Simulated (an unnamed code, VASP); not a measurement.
**KTaO3: VASP beside the unnamed code**

```
CELL_PARAMETERS angstrom
4.04208 0.00000 0.00000
0.00000 4.04208 0.00000
0.00000 0.00000 4.04208
ATOMIC_POSITIONS crystal
K 0.50000 0.50000 0.50000
Ta 0.00000 0.00000 0.00000
O 0.50000 0.00000 0.00000
O 0.00000 0.50000 0.00000
O 0.00000 0.00000 0.50000
```

Alike in both runs: functional r2SCAN; k mesh 8 × 8 × 8; occupations fermi-dirac, width 0.02 eV; no spin polarisation.

The unnamed code relaxed the structure, and its values are those at the end. VASP's run is a single point on that final structure, the one shown.

|  | VASP | unnamed code |
| --- | --- | --- |
| version | VASP 6.6.1 | unnamed code |
| potentials or method | VASP PAW PBE potentials, release 64 (K_sv, Ta_sv_GW, O) | PAW plane waves |
| plane-wave cutoff (eV) | 770 | 500 |
| valence electrons in the cell | 40 | 40 |

The unnamed code gave:

| Item | Value |
| --- | --- |
| gap on the k mesh at the Fermi level (eV) | 2.53 |
| pressure (GPa) | -7.6 |

Problem. Estimate VASP's values.

Solution. gap on the k mesh at the Fermi level (eV): 2.51; pressure (GPa): -7.4.

VASP's potentials were made for PBE, not for r2SCAN. The unnamed code's warnings: stress scf threshold loose.

Spin-orbit coupling is off throughout.

Run times:

|  | VASP | unnamed code |
| --- | --- | --- |
| wall time | not given | 10 s |
| run on | 1 core | 2 threads |
| processor | Intel Xeon Platinum 8375C (Ice Lake) | Arm Neoverse V1 |
| launch command | `mpirun -np 1 vasp_std > vasp.out` | `dft run input.yaml --threads 2 --pin off --max-ram 5632MiB --backend cpu --events-out ev --progress --plain --runs-dir out` |

Each time is that of a single run on a host shared with other jobs, which can slow it. The unnamed code's time covers its whole relaxation. The unnamed code was a development build. These times show the scale of the cost.
